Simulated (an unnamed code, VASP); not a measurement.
TaAs: VASP beside the unnamed code

File INCAR:

```
SYSTEM = TaAs
  PREC = Accurate
  ENCUT = 500
  EDIFF = 1E-6
  ISMEAR = -4
  SIGMA = 0.1
  LREAL = .FALSE.
  LASPH = .TRUE.
  NELM = 120
  ALGO = Normal
  ISIF = 2
  LWAVE = .FALSE.
  LCHARG = .TRUE.
  GGA = PE
  LELF = .TRUE.
  LVHAR = .TRUE.
  NBANDS = 15
  GGA_COMPAT = .FALSE.
```

The input KPOINTS:

```
Automatic mesh
0
G
  12 12 12
  0 0 0
```

Contents of POSCAR:

```
TaAs
1.0
    0.0000000000      2.6328750318      2.6328750318
    2.6328750318      0.0000000000      2.6328750318
    2.6328750318      2.6328750318      0.0000000000
Ta As
1 1
Direct
    0.5000000000      0.5000000000      0.5000000000
    0.0000000000      0.0000000000      0.0000000000
```

Input for the unnamed code:

```yaml
crystal:
  lattice:
    - [0.0, 2.6328750318, 2.6328750318]
    - [2.6328750318, 0.0, 2.6328750318]
    - [2.6328750318, 2.6328750318, 0.0]
  atoms:
    - { symbol: Ta, position: [0.5, 0.5, 0.5] }
    - { symbol: As, position: [0.0, 0.0, 0.0] }
basis:
  ecutwfc: 420
  ecutrho_ratio: 4
kpoints:
  mp_grid: { grid: [12, 12, 12] }
hamiltonian:
  xc: pbe
scf:
  occupations: { method: tetrahedron_uncorrected }
  lower_state_search: light
  algorithm: density_mixing
output:
  forces: true
  stress: true
```

Alike in both runs: task single point; functional PBE; k mesh 12 × 12 × 12; no spin polarisation.

```csv
,VASP,unnamed code
version,VASP 6.6.1,unnamed code
potentials or method,"VASP PAW PBE potentials, release 64 (Ta_pv, As)","scalar-relativistic, plane waves, PAW"
plane-wave cutoff (eV),500,420
occupations,tetrahedron,tetrahedron-uncorrected
valence electrons in the cell,16,28
```

```tsv
	VASP	unnamed code	unnamed code less VASP
gap on the k mesh at the Fermi level (eV)	none	none	-
pressure (GPa)	0.6	0.2	-0.41
```

A gap of «none» marks a metal or a gap that the smearing closes. VASP's potentials hold 16 valence electrons a cell and the unnamed code's 28, so a difference there can come from the potentials and not from the codes. The unnamed code's warnings: band table not solved further.

Neither program's run includes spin-orbit coupling.

Run times:

- unnamed code: 1.9 s of wall time on 2 threads of an Arm Neoverse V2, started by `dft run input.yaml --threads 2 --pin off --max-ram 2662MiB --backend cpu --events-out ev --progress --plain --runs-dir out`.

Each run was timed once on a shared host, so it is rough. A time includes anything else that the run computed. The unnamed code was a development build.
